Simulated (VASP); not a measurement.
# Tb (Fm-3m) in VASP: further runs, part 2 of 2

VASP 6.6.1. Earlier steps stand in the parts before.

### 3 Single point, PBE, collinear spin, ferromagnetic start (volume scaled by 0.95)

The input, INCAR:

```
SYSTEM = Tb
  PREC = Accurate
  ENCUT = 520
  EDIFF = 1E-6
  ISMEAR = -1
  SIGMA = 0.05
  LREAL = .FALSE.
  LASPH = .TRUE.
  NELM = 150
  ALGO = Normal
  ISIF = 2
  LWAVE = .FALSE.
  LCHARG = .FALSE.
  ISPIN = 2
  MAGMOM = 6
  LORBIT = 11
  LMAXMIX = 6
  GGA = PE
  NBANDS = 20
```

The input, KPOINTS:

```
Automatic mesh
0
G
  15 15 15
  0 0 0
```

The input, POSCAR:

```
Tb
1.0
    0.0000000000      2.4716447158      2.4716447158
    2.4716447158      0.0000000000      2.4716447158
    2.4716447158      2.4716447158      0.0000000000
Tb
1
Direct
    0.0000000000      0.0000000000      0.0000000000
```

Potentials or basis: VASP PAW PBE potentials, release 64 (Tb).

Command:

```
$ cat potpaw_PBE.64/Tb/POTCAR > POTCAR
$ mpirun -np 1 vasp_std > vasp.out
```

OUTCAR:

```text
SYSTEM = Tb
   PREC = Accurate
   ENCUT = 520
   EDIFF = 1E-6
   ISMEAR = -1
   LREAL = .FALSE.
   LASPH = .TRUE.
   NELM = 150
   ISIF = 2
   ISPIN = 2
   LORBIT = 11
   GGA = PE

 ion  position               nearest neighbor table
   1  0.000  0.000  0.000-

  LATTYP: Found a face centered cubic cell.
 ALAT       =     4.9432894316

  Lattice vectors:

 A1 = (   0.0000000000,   2.4716447158,   2.4716447158)
 A2 = (   2.4716447158,   0.0000000000,   2.4716447158)
 A3 = (   2.4716447158,   2.4716447158,   0.0000000000)

Analysis of symmetry for initial positions (statically):
=====================================================================
 Subroutine PRICEL returns:
 Original cell was already a primitive cell.

 Routine SETGRP: Setting up the symmetry group for a
 face centered cubic supercell.

 Subroutine GETGRP returns: Found 48 space group operations
 (whereof 48 operations were pure point group operations)
 out of a pool of 48 trial point group operations.

The static configuration has the point symmetry O_h .

Analysis of symmetry for dynamics (positions and initial velocities):
=====================================================================
 Subroutine PRICEL returns:
 Original cell was already a primitive cell.

 Routine SETGRP: Setting up the symmetry group for a
 face centered cubic supercell.

 Subroutine GETGRP returns: Found 48 space group operations
 (whereof 48 operations were pure point group operations)
 out of a pool of 48 trial point group operations.

The dynamic configuration has the point symmetry O_h .

Analysis of structural, dynamic, and magnetic symmetry:
=====================================================================
 Subroutine PRICEL returns:
 Original cell was already a primitive cell.

 Routine SETGRP: Setting up the symmetry group for a
 face centered cubic supercell.

 Subroutine GETGRP returns: Found 48 space group operations
 (whereof 48 operations were pure point group operations)
 out of a pool of 48 trial point group operations.

The overall configuration has the point symmetry O_h .

 Subroutine INISYM returns: Found 48 space group operations
 (whereof 48 operations are pure point group operations),
 and found     1 'primitive' translations

----------------------------------------------------------------------------------------

                                     Primitive cell

  volume of cell :      30.1987

  direct lattice vectors                    reciprocal lattice vectors
     0.000000000  2.471644716  2.471644716    -0.202294447  0.202294447  0.202294447
     2.471644716  0.000000000  2.471644716     0.202294447 -0.202294447  0.202294447
     2.471644716  2.471644716  0.000000000     0.202294447  0.202294447 -0.202294447

  length of vectors
     3.495433478  3.495433478  3.495433478     0.350384260  0.350384260  0.350384260

  position of ions in fractional coordinates (direct lattice)
     0.000000000  0.000000000  0.000000000

  ion indices of the primitive-cell ions
   primitive index   ion index
                 1           1

----------------------------------------------------------------------------------------

 KPOINTS: Automatic mesh

Automatic generation of k-mesh.
 Grid dimensions read from file:
 generate k-points for:   15   15   15
[... 50 lines left out ...]
   dimension x,y,z NGXF=    56 NGYF=   56 NGZF=   56
   ions per type =               1
   NGX,Y,Z   is equivalent  to a cutoff of  13.32, 13.32, 13.32 a.u.
   NGXF,Y,Z  is equivalent  to a cutoff of  26.63, 26.63, 26.63 a.u.
 SYSTEM =  Tb
   PREC   = accura    normal or accurate (medium, high low for compatibility)
   ISTART =      0    job   : 0-new  1-cont  2-samecut
   ICHARG =      2    charge: 1-file 2-atom 10-const
   ISPIN  =      2    spin polarized calculation?
   LNONCOLLINEAR =      F non collinear calculations
   LSORBIT =      F    spin-orbit coupling
   LASPH  =      T    aspherical Exc in radial PAW
   ENCUT  =  520.0 eV  38.22 Ry    6.18 a.u.   6.50  6.50  6.50*2*pi/ulx,y,z
   NELM   =    150;   NELMIN=  2; NELMDL= -5     # of ELM steps
   EDIFF  = 0.1E-05   stopping-criterion for ELM
   LREAL  =      F    real-space projection
   EDIFFG = 0.1E-04   stopping-criterion for IOM
   NSW    =      0    number of steps for IOM
   IBRION =     -1    ionic relax: 0-MD 1-quasi-New 2-CG
   NFREE  =      0    steps in history (QN), initial steepest desc. (CG)
   ISIF   =      2    stress and relaxation
   ISYM   =      2    0-nonsym 1-usesym 2-fastsym
   POTIM  = 0.5000    time-step for ionic-motion
   TEBEG  =    0.0;   TEEND  =   0.0 temperature during run
   PSTRESS=    0.0 pullay stress
   NELECT =      19.0000    total number of electrons
   NUPDOWN=      -1.0000    fix difference up-down
   EMIN   =  10.00;   EMAX   =-10.00  energy-range for DOS
   EFERMI =   0.00;   METHOD = LEGACY
   ISMEAR =    -1;   SIGMA  =   0.05  broadening in eV -4-tet -1-fermi 0-gaus
   EFERMI_NEDOS =   21; number of points for ismear=-14 and -15
   IALGO  =     38    algorithm
   IMIX   =      4    mixing-type and parameters
     AMIX     =   0.40;   BMIX     =  1.00
     AMIX_MAG =   1.60;   BMIX_MAG =  1.00
  volume/ion in A,a.u.               =      30.20       203.79
  Fermi-wavevector in a.u.,A,eV,Ry     =   1.402803  2.650913 26.774306  1.967856
  Thomas-Fermi vector in A             =   2.525528
   LORBIT       =     11    0 simple, 1 ext, 2 COOP (PROOUT), +10 PAW based schemes
   GGA     = PE    functional components
   LHFCALC =     F    Hartree Fock is set to
   AEXX    =    0.0000 exact exchange contribution
   IVDW    =     0    specifies the selected vdW correction
   LEPSILON=     F    determine dielectric tensor
   LRPA    =     F    only Hartree local field effects (RPA)
 spin polarized calculation
  energy-cutoff  :      520.00
  volume of cell :       30.20
 maximum number of plane-waves:       869
 NGX is ok and might be reduce to    28
   NGX = 13   NGY = 13   NGZ = 13

 number of electron      19.0000004 magnetization       5.9394260

 Free energy of the ion-electron system (eV)
  ---------------------------------------------------
  ext. energy  EPLUGINS =         0.00000000
  ---------------------------------------------------
  free energy    TOTEN  =        -9.54052083 eV

  energy without entropy =       -9.49926811  energy(sigma->0) =       -9.51989447

 E-fermi :   3.1597     XC(G=0): -10.3732

 val. band max:        3.1582613043   @ k =   0.4667   0.0667   0.0000
 cond. band min:       3.1612086533   @ k =  -0.4000   0.3333   0.0667
 fundamental gap:      0.0029473490
 Fermi energy:         3.1596502754

 spin component 1

 k-point     1 :       0.0000    0.0000    0.0000
  band No.  band energies     occupation
      1     -42.9057      1.00000
      2     -19.0858      1.00000
      3     -19.0858      1.00000
      4     -19.0858      1.00000
      5      -1.8742      1.00000
      6      -1.0119      1.00000
[... 541 lines left out ...]
     19      15.4180      0.00000
     20      17.3248      0.00000

 [... further k-points ...]

 spin component 2

 k-point     1 :       0.0000    0.0000    0.0000
  band No.  band energies     occupation
      1     -40.3234      1.00000
      2     -17.1694      1.00000
      3     -17.1694      1.00000
      4     -17.1693      1.00000
      5      -1.4714      1.00000
      6       2.7626      0.99964
[... 541 lines left out ...]
     19      15.8486      0.00000
     20      17.8043      0.00000

 [... further k-points ...]

------------------------ aborting loop because EDIFF is reached ----------------------------------------

  FORCE on cell =-STRESS in cart. coord.  units (eV):
  Direction    XX          YY          ZZ          XY          YZ          ZX
  --------------------------------------------------------------------------------------
  -------------------------------------------------------------------------------------
  Total        0.3569851      0.3569851      0.3569851      0.0000000     -0.0000000     -0.0000000
  in kB       18.9396745     18.9396745     18.9396745      0.0000000     -0.0000000     -0.0000000
  external PRESSURE =      18.9396745 kB  Pullay stress =       0.0000000 kB

 VOLUME and BASIS-vectors are now :
 -----------------------------------------------------------------------------
  energy-cutoff  :      520.00
  volume of cell :       30.20
      direct lattice vectors                 reciprocal lattice vectors
     0.000000000  2.471644716  2.471644716    -0.202294447  0.202294447  0.202294447
     2.471644716  0.000000000  2.471644716     0.202294447 -0.202294447  0.202294447
     2.471644716  2.471644716  0.000000000     0.202294447  0.202294447 -0.202294447

 POSITION                                       TOTAL-FORCE (eV/Angst)
 -----------------------------------------------------------------------------------
      0.00000      0.00000      0.00000         0.000000      0.000000      0.000000
 -----------------------------------------------------------------------------------
    total drift:                               -0.000000      0.000000     -0.000000

  FREE ENERGIE OF THE ION-ELECTRON SYSTEM (eV)
  ---------------------------------------------------
  free  energy   TOTEN  =        -9.5405208295 eV

  energy  without entropy=       -9.4992681072  energy(sigma->0) =       -9.51989447

 total charge

# of ion       s       p       d       f       tot
--------------------------------------------------
    1        2.091   5.592   0.555   8.096  16.335

 magnetization (x)

# of ion       s       p       d       f       tot
--------------------------------------------------
    1        0.002  -0.047   0.080   5.699   5.734
```

stdout:

```text
POSCAR found type information on POSCAR Tb
 POSCAR found :  1 types and       1 ions
 scaLAPACK will be used
 LDA part: xc-table for (Slater+PW92), standard interpolation
 POSCAR, INCAR and KPOINTS ok, starting setup
 FFT: planning ... GRIDC
 FFT: planning ... GRID_SOFT
 FFT: planning ... GRID
 WAVECAR not read
 entering main loop
```

Wall time 14 min (1 thread of AMD EPYC 9R45, shared host); peak memory 0.25 GiB.

Results:

```yaml
Free_energy: -9.5405 eV
Pressure: 1.9 GPa
Net_moment: 5.94 μB per cell
Site_moments: Tb +5.73 μB
Valence_electrons_inside_the_program's_atomic_spheres: Tb 16.34
```

Caveat: the magnetic or orbital state may not be the lowest; spin-orbit coupling is left out, which moves the levels of the heavy elements. The state reached can hang on the start; a lower one may exist.
